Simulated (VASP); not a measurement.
# MgCd2Se3 (P3m1) in VASP: single point with HSE06

Aim: the single point of MgCd2Se3 with HSE06.

All numbers are computed with VASP 6.6.1; they aren't measurements. Logs are shortened: lines on timing, memory, paths and dates and some standing lists are left out, and cuts for length are marked.

## 1. The cell of the first run

It takes space group P3m1 (No. 156, trigonal). Conventional cell: a = 4.338 Å, b = 4.338 Å, c = 10.596 Å, α = 90.00°, β = 90.00°, γ = 120.00°. Mg (site symmetry 3m) has 4 Se at 2.60 to 2.62 Å within 3.4 Å. Within 3.5 Å of Cd (site symmetry 3m) lie 4 Se at 2.67 to 2.68 Å. Within 3.5 Å of Cd (site symmetry 3m) lie 4 Se at 2.67 to 2.68 Å. Se (site symmetry 3m) has 4 Cd at 2.67 to 2.68 Å within 3.5 Å. Within 3.4 Å of Se (site symmetry 3m) lie 1 Mg at 2.60 Å and 3 Cd at 2.67 Å. Se (site symmetry 3m) has 3 Mg at 2.62 Å and 1 Cd at 2.68 Å within 3.5 Å.

## 2. Single point, HSE06

Contents of POSCAR:

```
MgCd2Se3
1.0
    4.3383526718     -0.0000000289      0.0000000000
   -2.1691763109      3.7571236388      0.0000000000
    0.0000000000      0.0000000000     10.5960214000
Mg Cd Se
1 2 3
Direct
    0.0000000000      0.0000000000      0.3310080000
    0.3333333333      0.6666666667      0.0044770000
    0.6666666667      0.3333333333      0.6639380000
    0.6666666667      0.3333333333      0.9166190000
    0.0000000000      0.0000000000      0.5762020000
    0.3333333333      0.6666666667      0.2577560000
```

Contents of INCAR.step1:

```
SYSTEM = MgCd2Se3
PREC = Accurate
ENCUT = 520
EDIFF = 1E-5
ISMEAR = 0
SIGMA = 0.02
LREAL = .FALSE.
LASPH = .TRUE.
NELM = 80
ALGO = Normal
ISIF = 2
LWAVE = .TRUE.
NBANDS = 31
GGA = PE
KPAR = 4
```

Contents of INCAR.step2:

```
SYSTEM = MgCd2Se3
PREC = Accurate
ENCUT = 520
EDIFF = 1E-7
ISMEAR = 0
SIGMA = 0.02
LREAL = .FALSE.
LASPH = .TRUE.
NELM = 80
ALGO = Normal
ISIF = 2
LWAVE = .FALSE.
LCHARG = .TRUE.
GGA = PE
LHFCALC = .TRUE.
HFSCREEN = 0.2079
PRECFOCK = Fast
LVHAR = .TRUE.
NBANDS = 31
ISTART = 1
KPAR = 4
```

Contents of KPOINTS:

```
regular mesh
0
G
  6 6 2
  0 0 0
```

Potentials or basis: VASP PAW PBE potentials, release 64 (Mg, Cd, Se).

Started as:

```console
> cat potpaw_PBE.64/Mg/POTCAR potpaw_PBE.64/Cd/POTCAR potpaw_PBE.64/Se/POTCAR > POTCAR
> cp INCAR.step1 INCAR
> mpirun -np 4 vasp_std > vasp.out
> cp INCAR.step2 INCAR
> mpirun -np 4 vasp_std > vasp.out
```

OUTCAR:

```text
SYSTEM = MgCd2Se3
   PREC = Accurate
   ENCUT = 520
   EDIFF = 1E-7
   ISMEAR = 0
   LREAL = .FALSE.
   LASPH = .TRUE.
   NELM = 80
   ISIF = 2
   GGA = PE
   LHFCALC = .TRUE.
   HFSCREEN = 0.2079
   PRECFOCK = Fast
   ISTART = 1

 ion  position               nearest neighbor table
   1  0.000  0.000  0.331-   5 2.60   6 2.62   6 2.62   6 2.62
   2  0.333  0.667  0.004-   4 2.67   4 2.67   4 2.67   6 2.68
   3  0.667  0.333  0.664-   5 2.67   5 2.67   5 2.67   4 2.68
   4  0.667  0.333  0.917-   2 2.67   2 2.67   2 2.67   3 2.68
   5  0.000  0.000  0.576-   1 2.60   3 2.67   3 2.67   3 2.67
   6  0.333  0.667  0.258-   1 2.62   1 2.62   1 2.62   2 2.68

  LATTYP: Found a hexagonal cell.
 ALAT       =     4.3383526718
 C/A-ratio  =     2.4424066464

  Lattice vectors:

 A1 = (   4.3383526718,  -0.0000000289,   0.0000000000)
 A2 = (  -2.1691763109,   3.7571236388,   0.0000000000)
 A3 = (   0.0000000000,   0.0000000000,  10.5960214000)

Analysis of symmetry for initial positions (statically):
=====================================================================
 Subroutine PRICEL returns:
 Original cell was already a primitive cell.

 Routine SETGRP: Setting up the symmetry group for a
 hexagonal supercell.

 Subroutine GETGRP returns: Found  6 space group operations
 (whereof  6 operations were pure point group operations)
 out of a pool of 24 trial point group operations.

The static configuration has the point symmetry C_3v.

Analysis of symmetry for dynamics (positions and initial velocities):
=====================================================================
 Subroutine PRICEL returns:
 Original cell was already a primitive cell.

 Routine SETGRP: Setting up the symmetry group for a
 hexagonal supercell.

 Subroutine GETGRP returns: Found  6 space group operations
 (whereof  6 operations were pure point group operations)
 out of a pool of 24 trial point group operations.

The dynamic configuration has the point symmetry C_3v.

 Subroutine INISYM returns: Found  6 space group operations
 (whereof  6 operations are pure point group operations),
 and found     1 'primitive' translations

----------------------------------------------------------------------------------------

                                     Primitive cell

  volume of cell :     172.7123

  direct lattice vectors                    reciprocal lattice vectors
     4.338352672 -0.000000029  0.000000000     0.230502239  0.133080528  0.000000000
    -2.169176311  3.757123639  0.000000000     0.000000002  0.266161058  0.000000000
     0.000000000  0.000000000 10.596021400     0.000000000  0.000000000  0.094375045

  length of vectors
     4.338352672  4.338352672 10.596021400     0.266161058  0.266161058  0.094375045

  position of ions in fractional coordinates (direct lattice)
     0.000000000  0.000000000  0.331008000
     0.333333333  0.666666667  0.004477000
     0.666666667  0.333333333  0.663938000
     0.666666667  0.333333333  0.916619000
     0.000000000  0.000000000  0.576202000
     0.333333333  0.666666667  0.257756000

  ion indices of the primitive-cell ions
   primitive index   ion index
                 1           1
                 2           2
                 3           3
                 4           4
                 5           5
                 6           6

----------------------------------------------------------------------------------------

 KPOINTS: regular mesh

Automatic generation of k-mesh.
 Grid dimensions read from file:
 generate k-points for:    6    6    2

 Generating k-lattice:

  Cartesian coordinates                     Fractional coordinates (reciprocal lattice)
     0.038417040  0.022180088  0.000000000     0.166666667  0.000000000  0.000000000
     0.000000000  0.044360176  0.000000000    -0.000000000  0.166666667  0.000000000
     0.000000000  0.000000000  0.047187523     0.000000000  0.000000000  0.500000000

  Length of vectors
     0.044360176  0.044360176  0.047187523

  Shift w.r.t. Gamma in fractional coordinates (k-lattice)
     0.000000000  0.000000000  0.000000000

 Subroutine IBZKPT returns following result:
 ===========================================

 Found     14 irreducible k-points:

 Following reciprocal coordinates:
            Coordinates               Weight
  0.000000  0.000000  0.000000      1.000000
  0.166667  0.000000  0.000000      6.000000
  0.333333 -0.000000  0.000000      6.000000
  0.500000  0.000000  0.000000      3.000000
  0.166667  0.166667  0.000000      6.000000
  0.333333  0.166667  0.000000     12.000000
  0.333333  0.333333  0.000000      2.000000
  0.000000  0.000000  0.500000      1.000000
  0.166667  0.000000  0.500000      6.000000
  0.333333 -0.000000  0.500000      6.000000
  0.500000  0.000000  0.500000      3.000000
  0.166667  0.166667  0.500000      6.000000
  0.333333  0.166667  0.500000     12.000000
  0.333333  0.333333  0.500000      2.000000
   k-points           NKPTS =     14   k-points in BZ     NKDIM =     72   number of bands    NBANDS=     31
   number of dos      NEDOS =    301   number of ions     NIONS =      6
   total plane-waves  NPLWV =  81920
   dimension x,y,z NGX =    32 NGY =   32 NGZ =   80
   dimension x,y,z NGXF=    64 NGYF=   64 NGZF=  160
   ions per type =               1   2   3
   NGX,Y,Z   is equivalent  to a cutoff of  12.26, 12.26, 12.55 a.u.
   NGXF,Y,Z  is equivalent  to a cutoff of  24.52, 24.52, 25.10 a.u.
 SYSTEM =  MgCd2Se3
   PREC   = accura    normal or accurate (medium, high low for compatibility)
   ISTART =      1    job   : 0-new  1-cont  2-samecut
   ICHARG =      0    charge: 1-file 2-atom 10-const
   ISPIN  =      1    spin polarized calculation?
   LNONCOLLINEAR =      F non collinear calculations
   LSORBIT =      F    spin-orbit coupling
   LASPH  =      T    aspherical Exc in radial PAW
   ENCUT  =  520.0 eV  38.22 Ry    6.18 a.u.   8.07  8.07 19.70*2*pi/ulx,y,z
   NELM   =     80;   NELMIN=  2; NELMDL=  0     # of ELM steps
   EDIFF  = 0.1E-06   stopping-criterion for ELM
   LREAL  =      F    real-space projection
   EDIFFG = 0.1E-05   stopping-criterion for IOM
   NSW    =      0    number of steps for IOM
   IBRION =     -1    ionic relax: 0-MD 1-quasi-New 2-CG
   NFREE  =      0    steps in history (QN), initial steepest desc. (CG)
   ISIF   =      2    stress and relaxation
   ISYM   =      3    0-nonsym 1-usesym 2-fastsym
   POTIM  = 0.5000    time-step for ionic-motion
   TEBEG  =    0.0;   TEEND  =   0.0 temperature during run
   PSTRESS=    0.0 pullay stress
   NELECT =      44.0000    total number of electrons
   NUPDOWN=      -1.0000    fix difference up-down
   EMIN   =  10.00;   EMAX   =-10.00  energy-range for DOS
   EFERMI =   0.00;   METHOD = LEGACY
   ISMEAR =     0;   SIGMA  =   0.02  broadening in eV -4-tet -1-fermi 0-gaus
   EFERMI_NEDOS =   21; number of points for ismear=-14 and -15
   IALGO  =     38    algorithm
   IMIX   =      1    mixing-type and parameters
     AMIX     =   0.40;   BMIX     =  1.00
     AMIX_MAG =   1.60;   BMIX_MAG =  1.00
  volume/ion in A,a.u.               =      28.79       194.25
  Fermi-wavevector in a.u.,A,eV,Ry     =   1.037810  1.961177 14.654160  1.077050
  Thomas-Fermi vector in A             =   2.172265
   LORBIT       =      0    0 simple, 1 ext, 2 COOP (PROOUT), +10 PAW based schemes
   GGA     = PE    functional components
   LHFCALC =     T    Hartree Fock is set to
   PRECFOCK=fast      Normal, Fast or Accurate (Low or Medium for compatibility)
   ENCUT4O =  -1.0   cutoff for four orbital integrals eV
   NKREDX  =     1    reduce k-point grid by
   NKREDY  =     1    reduce k-point grid by
   NKREDZ  =     1    reduce k-point grid by
   AEXX    =    0.2500 exact exchange contribution
   HFSCREEN=    0.2079 screening length (either q_TF or 0.3 A-1)
   HFSCREENC=   0.2079 screening length for correlation (either q_TF or 0.3 A-1)
   ENCUTFOCK=  -1.0 apply spherical cutoff to Coloumb kernel
   IVDW    =     0    specifies the selected vdW correction
   LEPSILON=     F    determine dielectric tensor
   LRPA    =     F    only Hartree local field effects (RPA)
 non-spin polarized calculation
 Gauss-broadening in eV      SIGMA  =   0.02
  energy-cutoff  :      520.00
  volume of cell :      172.71
 maximum number of plane-waves:      4682
  NGX = 18; NGY = 18; NGZ = 48

 number of electron      43.9999993 magnetization

 Free energy of the ion-electron system (eV)
  ---------------------------------------------------
  ext. energy  EPLUGINS =         0.00000000
  ---------------------------------------------------
  free energy    TOTEN  =       -22.45578639 eV

  energy without entropy =      -22.45578639  energy(sigma->0) =      -22.45578639

 E-fermi :   0.1677     XC(G=0):  -7.0704

 val. band max:        0.0555098495   @ k =   0.0000   0.0000   0.0000
 cond. band min:       1.9344641475   @ k =   0.0000   0.0000   0.0000
 fundamental gap:      1.8789542980
 Fermi energy:         0.1677012898

 k-point     1 :       0.0000    0.0000    0.0000
  band No.  band energies     occupation
      1     -13.2334      2.00000
      2     -12.9821      2.00000
      3     -12.8051      2.00000
      4      -8.8219      2.00000
      5      -8.8219      2.00000
      6      -8.7690      2.00000
[... 23 lines left out ...]
     30       7.5013      0.00000
     31       7.5610      0.00000

 k-point     2 :       0.1667    0.0000    0.0000
  band No.  band energies     occupation
      1     -13.1460      2.00000
      2     -12.9262      2.00000
      3     -12.7467      2.00000
      4      -8.7943      2.00000
      5      -8.7681      2.00000
      6      -8.7476      2.00000
[... 23 lines left out ...]
     30       7.5829      0.00000
     31       7.6151      0.00000

 k-point     3 :       0.3333   -0.0000    0.0000
  band No.  band energies     occupation
      1     -12.9635      2.00000
      2     -12.8129      2.00000
      3     -12.6293      2.00000
      4      -8.7467      2.00000
      5      -8.7298      2.00000
      6      -8.6773      2.00000
[... 363 lines left out ...]
     30       8.0622      0.00000
     31       8.1722      0.00000

 k-point    14 :       0.3333    0.3333    0.5000
  band No.  band energies     occupation
      1     -12.8326      2.00000
      2     -12.7157      2.00000
      3     -12.5442      2.00000
      4      -8.7226      2.00000
      5      -8.6860      2.00000
      6      -8.6807      2.00000
[... 23 lines left out ...]
     30       7.9213      0.00000
     31       8.0907      0.00000

------------------------ aborting loop because EDIFF is reached ----------------------------------------

  FORCE on cell =-STRESS in cart. coord.  units (eV):
  Direction    XX          YY          ZZ          XY          YZ          ZX
  --------------------------------------------------------------------------------------
  -------------------------------------------------------------------------------------
  Total       -1.1748664     -1.1748664     -1.1660963      0.0000000      0.0000000      0.0000000
  in kB      -10.8987299    -10.8987299    -10.8173741      0.0000000      0.0000000      0.0000000
  external PRESSURE =     -10.8716113 kB  Pullay stress =       0.0000000 kB

 VOLUME and BASIS-vectors are now :
 -----------------------------------------------------------------------------
  energy-cutoff  :      520.00
  volume of cell :      172.71
      direct lattice vectors                 reciprocal lattice vectors
     4.338352672 -0.000000029  0.000000000     0.230502239  0.133080528  0.000000000
    -2.169176311  3.757123639  0.000000000     0.000000002  0.266161058  0.000000000
     0.000000000  0.000000000 10.596021400     0.000000000  0.000000000  0.094375045

 POSITION                                       TOTAL-FORCE (eV/Angst)
 -----------------------------------------------------------------------------------
      0.00000      0.00000      3.50737        -0.000000      0.000000      0.038945
      0.00000      2.50475      0.04744         0.000000     -0.000000     -0.009040
      2.16918      1.25237      7.03510         0.000000      0.000000     -0.012507
      2.16918      1.25237      9.71251         0.000000     -0.000000      0.014396
      0.00000      0.00000      6.10545         0.000000     -0.000000     -0.009766
      0.00000      2.50475      2.73119        -0.000000     -0.000000     -0.022027
 -----------------------------------------------------------------------------------
    total drift:                               -0.000001      0.000000     -0.000940

  FREE ENERGIE OF THE ION-ELECTRON SYSTEM (eV)
  ---------------------------------------------------
  free  energy   TOTEN  =       -22.4557863906 eV

  energy  without entropy=      -22.4557863906  energy(sigma->0) =      -22.45578639
```

Wall time 27 min (4 MPI ranks of Intel Xeon Platinum 8488C (Sapphire Rapids), shared host); peak memory 0.47 GiB.

What came out:

| Property | Result |
| --- | --- |
| Free energy | -22.4558 eV |
| Pressure | -1.1 GPa |
| Largest force | 0.039 eV/Å |
| Band gap on the k mesh | 1.88 eV |

Forces in eV/Å, atoms in the order of the input:
```
Mg   0.000  0.000  0.039
Cd   0.000  0.000 -0.009
Cd   0.000  0.000 -0.013
Se   0.000  0.000  0.014
Se   0.000  0.000 -0.010
Se   0.000  0.000 -0.022
```

Caveat: the PAW data sets were made with another functional, which shifts forces and pressure a little.
